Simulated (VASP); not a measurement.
A run of VASP 6.6.1 is set up as follows.

File INCAR:

```
SYSTEM = BeCd2S3
  ALGO = Normal
  EDIFF = 1E-6
  ENCUT = 630
  GGA = PE
  GGA_COMPAT = .FALSE.
  ISIF = 2
  ISMEAR = 0
  LASPH = .TRUE.
  LCHARG = .FALSE.
  LREAL = .FALSE.
  LWAVE = .FALSE.
  NBANDS = 39
  NELM = 120
  PREC = Accurate
  SIGMA = 0.1
```

KPOINTS

```
k-points
0
G
  6 6 6
  0 0 0
```

File POSCAR:

```
BeCd2S3
1.0
    1.7444463422    -12.0304185117      0.0000000000
    1.7444463422     12.0304185117      0.0000000000
    0.0000000000      0.0000000000      3.5357092450
Be Cd S
1 2 3
Direct
    0.0000000000      0.0000000000      0.0000000000
    0.1445041774      0.8554958226      0.5000000000
    0.8554958226      0.1445041774      0.5000000000
    0.5000000000      0.5000000000      0.5000000000
    0.3392479461      0.6607520539      0.0000000000
    0.6607520539      0.3392479461      0.0000000000
```

Potentials or basis: VASP PAW PBE potentials, release 64 (Be, Cd_sv_GW, S).

Launch:

```console
$ cat potpaw_PBE.64/Be/POTCAR potpaw_PBE.64/Cd_sv_GW/POTCAR potpaw_PBE.64/S/POTCAR > POTCAR
$ mpirun -np 1 vasp_std > vasp.out
```

Question: Estimate the band gap on the k mesh.

Answer: Zero (bands 30 and 31 overlap by 1.17 eV).

Question: Predict the pressure.

Answer: 0.0 GPa.

Question: Estimate the largest force.

Answer: 0.007 eV/Å.

Forces on the atoms (eV/Å):
```
Be   0.000  0.000  0.000
Cd   0.000 -0.007  0.000
Cd   0.000  0.007  0.000
S    0.000  0.000  0.000
S    0.000  0.002  0.000
S    0.000 -0.002  0.000
```

Time and hardware: the PBE single point behind this (6 atoms in its input) needed 49 min on one MPI rank of AMD EPYC 7571. The host was shared, so the time is rough.
